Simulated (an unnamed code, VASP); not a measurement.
## GeAs5: VASP beside the unnamed code

```
CELL_PARAMETERS angstrom
5.40803 0.00000 0.00000
-2.70402 4.68349 0.00000
0.00000 0.00000 5.04969
ATOMIC_POSITIONS crystal
Ge 0.00000 0.00000 0.00000
As 0.33333 0.66667 0.00000
As 0.66667 0.33333 0.00000
As 0.50000 0.00000 0.50000
As 0.50000 0.50000 0.50000
As 0.00000 0.50000 0.50000
```

Change from the starting cell: species swapped into the SrAg5 type (P6/mmm, No. 191).

Alike in both runs: functional PBE; k mesh 12 × 12 × 8; occupations gaussian, width 0.1 eV; no spin polarisation.

The unnamed code relaxed the structure, and its values are those at the end. VASP's run is a single point on that final structure, the one shown.

```csv
,VASP,unnamed code
version,VASP 6.6.1,unnamed code
potentials or method,"VASP PAW PBE potentials, release 64 (Ge_d, As)","scalar-relativistic, plane waves, PAW"
plane-wave cutoff (eV),520,420
valence electrons in the cell,39,89
```

|  | VASP | unnamed code | unnamed code less VASP |
| --- | --- | --- | --- |
| gap on the k mesh at the Fermi level (eV) | none | none | - |
| pressure (GPa) | 0.1 | 0.0 | -0.09 |

A gap of «none» marks a metal or a gap that the smearing closes. VASP's potentials hold 39 valence electrons a cell and the unnamed code's 89, so a difference there can come from the potentials and not from the codes.

Cost of the runs:

|  | VASP | unnamed code |
| --- | --- | --- |
| wall time | not given | 101 s |
| run on | 1 core | 1 thread |
| processor | virtual AMD Turin | Intel Xeon 6975P-C (Granite Rapids) |
| launch command | `mpirun -np 1 vasp_std > vasp.out` | `dft run input.yaml --threads 1 --pin off --max-ram 2560MiB --backend cpu --events-out ev --progress --plain --runs-dir out` |

Each run was timed once on a shared host, so it is rough. The unnamed code's time covers its whole relaxation, of 4 steps. The unnamed code was a development build. These times show the scale of the cost.
